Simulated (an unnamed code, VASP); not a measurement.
# One calculation of C, two programs

INCAR

```
PREC = Accurate ; ENCUT = 520
EDIFF = 1E-6 ; ISMEAR = 0
SIGMA = 0.05 ; LREAL = F
LASPH = T ; NELM = 80
ALGO = Normal ; ISIF = 2
LWAVE = F ; LCHARG = T
GGA = PS ; IVDW = 12
LELF = T ; LVHAR = T
NBANDS = 31
```

KPOINTS

```
regular mesh
0
Gamma
  8 11 3
```

File POSCAR:

```
C
1.0
    0.0000000000      1.4191802056     -3.2829684911
   -2.4580922212      0.0000000000      0.0000000000
    1.6387281475     10.3791074800      3.1326047255
C
10
Direct
    0.4504083226      0.1241110063      0.7861665095
    0.7579271595      0.6402976862      0.0604465293
    0.9310474502      0.2612510162      0.2418765244
    0.1041677410      0.8822043463      0.4233065194
    0.2772880318      0.5031576763      0.6047365144
    0.8151931313      0.1806556438      0.1209834657
   -0.0116865779      0.8016089738      0.3024134607
    0.1614337129      0.4225623038      0.4838434558
    0.3345540036      1.0435156339      0.6652734508
    0.5076742944      0.6644689639      0.8467034458
```

Input for the unnamed code:

```yaml
crystal:
  lattice:
    - [0.0, 1.4191802056, -3.2829684911]
    - [-2.4580922212, 0.0, 0.0]
    - [1.6387281475, 10.37910748, 3.1326047255]
  atoms:
    - { symbol: C, position: [0.4504083226, 0.1241110063, 0.7861665095] }
    - { symbol: C, position: [0.7579271595, 0.6402976862, 0.0604465293] }
    - { symbol: C, position: [0.9310474502, 0.2612510162, 0.2418765244] }
    - { symbol: C, position: [0.104167741, 0.8822043463, 0.4233065194] }
    - { symbol: C, position: [0.2772880318, 0.5031576763, 0.6047365144] }
    - { symbol: C, position: [0.8151931313, 0.1806556438, 0.1209834657] }
    - { symbol: C, position: [-0.0116865779, 0.8016089738, 0.3024134607] }
    - { symbol: C, position: [0.1614337129, 0.4225623038, 0.4838434558] }
    - { symbol: C, position: [0.3345540036, 1.0435156339, 0.6652734508] }
    - { symbol: C, position: [0.5076742944, 0.6644689639, 0.8467034458] }
basis:
  ecutwfc: 520.0
kpoints:
  mp_grid: { grid: [8, 11, 3] }
hamiltonian:
  xc: pbesol
  pseudopotentials: { kind: paw, paw: { folder: soft_1 } }
  dispersion: d3bj
scf:
  occupations: { method: gaussian, width: 0.05 }
output:
  forces: true
  stress: true
  eigenvalues: true
  write_density: true
  write_potential: true
  elf: true
  volumetric_format: npy
```

Alike in both runs: task single point; functional PBEsol; dispersion D3(BJ); k mesh 8 × 11 × 3; occupations gaussian, width 0.05 eV; no spin polarisation.

|  | VASP | unnamed code |
| --- | --- | --- |
| version | VASP 6.6.1 | unnamed code |
| potentials or method | VASP PAW PBE potentials, release 64 (C) | scalar-relativistic, plane waves, PAW |
| plane-wave cutoff (eV) | 520 | 520 |
| valence electrons in the cell | 40 | 40 |

|  | VASP | unnamed code | unnamed code less VASP |
| --- | --- | --- | --- |
| gap on the k mesh at the Fermi level (eV) | none | none | - |
| pressure (GPa) | -5.6 | -6.2 | -0.64 |
| traceless stress, the component that is largest in VASP (GPa) | -7.06 | -7.32 | -0.260 |
| rms of the force components (eV/Å) | 0.868 | 0.866 | -0.0025 |

VASP's potentials were made for PBE, not for PBEsol, and the unnamed code warns of the same on its side. Atom by atom the forces differ by 0.018 eV/Å (rms over components). A gap of «none» marks a metal or a gap that the smearing closes.

Time and hardware:

|  | unnamed code | VASP |
| --- | --- | --- |
| wall time | 45 s | not given |
| run on | 2 threads | 1 core |
| processor | Arm Neoverse N1 | Intel Xeon 6975P-C (Granite Rapids) |
| launch command | `dft run input.yaml --threads 2 --pin off --max-ram 4096MiB --backend cpu --events-out ev --progress --plain --runs-dir out` | `mpirun -np 1 vasp_std > vasp.out` |

Each run was timed once on a host shared with other jobs, which can slow it. A run may also have computed things that aren't shown. The unnamed code was a development build. These times show the scale of the cost.
